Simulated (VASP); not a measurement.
A run of VASP 6.6.1:

INCAR

```
  PREC = Accurate
  ENCUT = 520
  EDIFF = 1E-7
  ISMEAR = 0
  SIGMA = 0.15
  LREAL = False
  LASPH = True
  NELM = 150
  ALGO = Normal
  ISIF = 2
  LWAVE = False
  LCHARG = False
  ISPIN = 2
  MAGMOM = 0.1 0.1 0.1 0
  LORBIT = 11
  NUPDOWN = 0.3
  LMAXMIX = 4
  GGA = PS
  NBANDS = 32
```

Contents of KPOINTS:

```
regular mesh
0
Gamma
  12 12 12
```

File POSCAR:

```
Ti3Al
1.0
    0.0000000000      3.1911121595      3.1911121595
    3.1911121595      0.0000000000      3.1911121595
    3.1911121595      3.1911121595      0.0000000000
Ti Al
3 1
Direct
    0.7500000000      0.7500000000      0.7500000000
    0.2500000000      0.2500000000      0.2500000000
    0.0000000000      0.0000000000      0.0000000000
    0.5000000000      0.5000000000      0.5000000000
```

Potentials or basis: VASP PAW PBE potentials, release 64 (Ti_sv, Al).

Launch:

```bash
$ cat potpaw_PBE.64/Ti_sv/POTCAR potpaw_PBE.64/Al/POTCAR > POTCAR
$ mpirun -np 1 vasp_std > vasp.out
```

Hardware: 1 thread of AMD EPYC 7R13 Processor (Zen 3), with other jobs on the host.

How long does it take, and how much memory?

Run time: 7.9 min on 1 thread of AMD EPYC 7R13 Processor (Zen 3) (shared host), peak memory 0.35 GiB. Counts: scf iterations 17, k points 72.
